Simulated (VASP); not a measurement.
Runs of VASP 6.6.1 on CoW3. The structure is that of space group Pm-3m (No. 221), or close to it. The cells are those of the table. 

```csv
cell,further INCAR settings,gap on the mesh (eV),pressure (GPa)
"a = 3.955, b = 3.955, c = 4.051 Å, 4 atoms",ALGO = Fast; EDIFF = 1e-07; NBANDS = 34,none,-23.5
"a = 3.858, b = 3.858, c = 3.762 Å, 4 atoms",ALGO = Fast; EDIFF = 1e-07; NBANDS = 34,none,8.7
"a = 3.762, b = 3.762, c = 3.955 Å, 4 atoms",ALGO = Fast; EDIFF = 1e-06; NBANDS = 34,none,(b)
"a = 3.858, b = 3.858, c = 4.051 Å, 4 atoms",ALGO = Fast; EDIFF = 1e-07; NBANDS = 34,none,-12.6
"a = 4.051, b = 4.051, c = 3.858 Å, 4 atoms",ALGO = Fast; EDIFF = 1e-07; NBANDS = 34,none,-23.3
"a = 4.051, b = 4.051, c = 3.955 Å, 4 atoms",ALGO = Fast; EDIFF = 1e-06; NBANDS = 34,none,-27.9
"a = 3.955, b = 3.955, c = 3.858 Å, 4 atoms",ALGO = Fast; EDIFF = 1e-07; NBANDS = 34,none,-12.8
"a = 3.762, b = 3.762, c = 3.858 Å, 4 atoms",ALGO = Fast; EDIFF = 1e-06; NBANDS = 34,none,(a)
```

Alike in all rows: task single point; level PBEsol; potentials or basis VASP PAW PBE potentials, release 64 (Co, W_sv); no spin polarisation; k mesh 12 × 12 × 12; cutoff (eV) 520; smearing gaussian 0.15 eV.

Question: Fill in the values left out.

Answer: (a) 17.7; (b) 9.0.

Caveats: the PAW data sets were made with another functional, which shifts forces and pressure a little; spin-orbit coupling is left out, which moves the levels of the heavy elements; the run has no spin polarisation; the cell stands under tension (at least some runs); the cell stands under pressure (at least some runs).

A k mesh can miss the band edges, and the runs leave out spin-orbit coupling on W.

A gap of «none» marks levels without a gap at the run's occupations.

Cost: 8 timed runs behind this (PBEsol single point; inputs of 4 atoms) took 2.9 to 5.2 min of wall time each (median 4.3 min), on one MPI rank of Intel Xeon 6975P-C (Granite Rapids). Launch command: `mpirun -np 1 vasp_std > vasp.out`. The hosts were shared with other jobs.
